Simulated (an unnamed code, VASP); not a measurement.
# Sr in VASP and in the unnamed code

```xyz
3
Lattice="6.9037 0.0000 0.0000 -3.4519 5.9788 0.0000 0.0000 0.0000 4.1182" Properties=species:S:1:pos:R:3 pbc="T T T"
Sr   -3.4519    5.9788    0.0000
Sr    0.0000    3.9859    2.0591
Sr    3.4519    1.9929    2.0591
```

Alike in both runs: task single point; functional PBEsol; k mesh 6 × 6 × 9; occupations fermi-dirac, width 0.1 eV; no spin polarisation.

```csv
,VASP,unnamed code
version,VASP 6.6.1,unnamed code
potentials or method,"VASP PAW PBE potentials, release 64 (Sr_sv)","plane waves (420 eV) with PAW, scalar-relativistic"
plane-wave cutoff (eV),520,420
valence electrons in the cell,30,30
```

|  | VASP | unnamed code | unnamed code less VASP |
| --- | --- | --- | --- |
| pressure (GPa) | -0.8 | -0.8 | -0.01 |

VASP's potentials were made for PBE, not for PBEsol, and the unnamed code warns of the same on its side.
